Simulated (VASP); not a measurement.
Here is a VASP 6.6.1 calculation.

File INCAR:

```
PREC     = Accurate       # precision mode
ENCUT    = 520            # plane-wave cutoff, eV
EDIFF    = 1E-6           # SCF threshold, eV
ISMEAR   = 0              # smearing method
SIGMA    = 0.1            # smearing width, eV
LREAL    = F              # projectors in reciprocal space
LASPH    = T              # aspherical terms in the spheres
NELM     = 150            # most SCF steps
ALGO     = Normal         # electronic algorithm
ISIF     = 2              # what is computed and relaxed
LWAVE    = F              # write WAVECAR
LCHARG   = F              # write CHGCAR
ISPIN    = 2              # spin polarisation
MAGMOM   = 0 0 0 0 0 0 1  # initial moments
LORBIT   = 11             # projections on sites
LMAXMIX  = 4              # l up to which the mixer works
LDIPOL   = T            
IDIPOL   = 3            
DIPOL    = 0.5 0.5 0.311
GGA      = PE             # functional
NBANDS   = 38             # bands
```

File KPOINTS:

```
regular mesh
0
Gamma
  9 9 1
```

Contents of POSCAR:

```
Ta3HN3
1.0
    3.1228193035      0.0000000000      0.0000000000
    0.0000000000      3.1228193035      0.0000000000
    0.0000000000      0.0000000000     21.5908392430
Ta N H
3 3 1
Direct
    0.0000000000      0.0000000000      0.1852637572
    0.5000000000      0.5000000000      0.2890369107
    0.0000000000      0.0000000000      0.3832407719
    0.5000000000      0.5000000000      0.1852637572
    0.0000000000      0.0000000000      0.2843927699
    0.5000000000      0.5000000000      0.3978927890
    0.8750000000      0.8750000000      0.4502298004
```

Potentials or basis: VASP PAW PBE potentials, release 64 (Ta_pv, N, H).

Run with:

```console
$ cat potpaw_PBE.64/Ta_pv/POTCAR potpaw_PBE.64/N/POTCAR potpaw_PBE.64/H/POTCAR > POTCAR
$ mpirun -np 1 vasp_std > vasp.out
```

(1) What does it give for the largest force?

(2) What does it give for the net moment?

Results:

(1) 4.569 eV/Å.

(2) 0.00 μB per cell.

The PBE single point behind this (7 atoms in its input) took 14 min on one MPI rank of Intel Xeon 8481C. The host was shared, so the time is rough.
